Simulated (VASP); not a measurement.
Wanted: the native input for a VASP 6.6.1 run.

```yaml
Task: single point
Functional: PBE
Potentials_or_basis: VASP PAW PBE potentials, release 64 (Al, N)
Cutoff: 600 eV
k_mesh: 12 × 12 × 6
Occupations: gaussian, width 0.01 eV
Spin: no spin polarisation
Dipole_correction: no
Further_INCAR_settings: ALGO = Normal; EDIFF = 1e-06; NBANDS = 16
```

The structure of AlN lies in POSCAR:

```
AlN
1.0
    3.1066937602      0.0000000000      0.0000000000
   -1.5533468801      2.6904757181      0.0000000000
    0.0000000000      0.0000000000      4.9785915519
Al N
2 2
Direct
    0.3333333333      0.6666666667     -0.0032954727
    0.6666666667      0.3333333333      0.4967045273
    0.3333333333      0.6666666667      0.3782954727
    0.6666666667      0.3333333333      0.8782954727
```

One way to write it, as run:

INCAR

```
PREC = Accurate
ENCUT = 600
EDIFF = 1E-6
ISMEAR = 0
SIGMA = 0.01
LREAL = F
LASPH = T
NELM = 120
ALGO = Normal
ISIF = 2
LWAVE = F
LCHARG = T
GGA = PE
LELF = T
LVHAR = T
NBANDS = 16
GGA_COMPAT = F
```

KPOINTS

```
regular mesh
0
Gamma
  12 12 6
```

Potentials or basis: VASP PAW PBE potentials, release 64 (Al, N).

Run with:

```bash
$ cat potpaw_PBE.64/Al/POTCAR potpaw_PBE.64/N/POTCAR > POTCAR
$ mpirun -np 1 vasp_std > vasp.out
```

Results of the run:

```
Pressure               : 4.3 GPa
Largest force          : 0.009 eV/Å
Band gap on the k mesh : 4.24 eV
```

Caveat: the cell stands under pressure.

Wall time 54 s on 1 thread of Intel Xeon 8481C, on a shared host, peak memory 0.2 GiB.
